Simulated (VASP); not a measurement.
## LiMo3O4: relaxation of cell and atoms with PBE

Crystal: LiMo3O4.

```
CELL_PARAMETERS angstrom
4.52325 0.00000 0.00000
0.00000 4.52325 0.00000
0.00000 0.00000 4.52325
ATOMIC_POSITIONS crystal
Li 0.00000 0.00000 0.00000
Mo 0.50000 0.00000 0.00000
Mo 0.00000 0.50000 0.00000
Mo 0.00000 0.00000 0.50000
O 0.28390 0.28390 0.28390
O 0.28390 0.71610 0.71610
O 0.71610 0.71610 0.28390
O 0.71610 0.28390 0.71610
```

```json
{"Program": "VASP 6.6.1", "Task": "relaxation of cell and atoms", "Functional": "PBE", "Potentials or basis": "VASP PAW PBE potentials, release 64 (Li_sv, Mo_sv, O)", "Cutoff": "600 eV", "k mesh": "8 × 8 × 8", "Occupations": "gaussian, width 0.1 eV", "Spin": "no spin polarisation", "Dipole correction": "no", "Further INCAR settings": "ALGO = Normal; EDIFF = 1e-06; IBRION = 2; EDIFFG = -0.01; NSW = 100; ISIF = 3"}
```

The relaxed volume is 11.61 Å³/atom, the relaxed cell is a = 4.528 Å, b = 4.528 Å, c = 4.528 Å, α = 90.00°, β = 90.00°, γ = 90.00° and the space group after relaxing (to 0.1 Å) is P-43m (No. 215). The energy gained by relaxing is 0.1 meV/atom and the ionic steps are 6. The pressure after relaxing is 0.0 GPa. The band gap on the k mesh is zero (an odd number of electrons rules out a gap without spin polarisation).

Step by step:
```tsv
step	energy change (eV)	largest force (eV/Å)	pressure (GPa)	volume (Å³)
1	0.0000	0.0128	0.54	92.54
2	0.0002	0.0672	-0.60	93.07
3	-0.0004	0.0233	0.01	92.78
4	-0.0004	0.0226	0.02	92.78
5	-0.0005	0.0110	0.02	92.82
6	-0.0005	0.0007	0.01	92.86
```

Final structure:
```cif
data_structure
_symmetry_space_group_name_H-M 'P 1'
_symmetry_Int_Tables_number 1
_cell_length_a 4.5284
_cell_length_b 4.5284
_cell_length_c 4.5284
_cell_angle_alpha 90.000
_cell_angle_beta 90.000
_cell_angle_gamma 90.000
_cell_volume 92.86
loop_
_atom_site_label
_atom_site_type_symbol
_atom_site_fract_x
_atom_site_fract_y
_atom_site_fract_z
_atom_site_occupancy
Li1 Li 0.00000 0.00000 0.00000 1
Mo1 Mo 0.50000 0.00000 0.00000 1
Mo2 Mo 0.00000 0.50000 0.00000 1
Mo3 Mo 0.00000 0.00000 0.50000 1
O1 O 0.28370 0.28370 0.28370 1
O2 O 0.28370 0.71630 0.71630 1
O3 O 0.71630 0.71630 0.28370 1
O4 O 0.71630 0.28370 0.71630 1
```

Levels at points of the mesh, in eV from the Fermi level:
```csv
k point,band 30,band 31,band 32,band 33,band 34,band 35,band 36,band 37,band 38,band 39
"(0.00, 0.00, 0.00)",-1.40,-1.17,-1.17,-1.17,-0.35,-0.35,0.63,1.21,1.32,1.32
"(0.50, 0.00, 0.00)",-2.17,-1.64,-1.64,-1.39,-0.41,-0.03,0.24,1.29,1.62,2.42
"(0.50, 0.50, 0.00)",-1.63,-1.63,-0.66,-0.43,-0.37,0.31,0.31,0.59,0.59,1.51
"(0.50, 0.50, 0.50)",-0.52,-0.52,-0.52,-0.25,0.42,0.42,0.42,0.87,0.87,0.87
```

It took 3.7 min on 1 thread of Intel(R) Xeon(R) 6975P-C (Granite Rapids), with other jobs on the host, peak memory 0.28 GiB.

Caveat: the cutoff is under 1.25 times the usual one of these potentials, so pressure, stress and relaxed cells hold a basis-set (Pulay) error; an odd number of electrons without spin polarisation forces a metal; a magnetic or distorted state may lie lower.
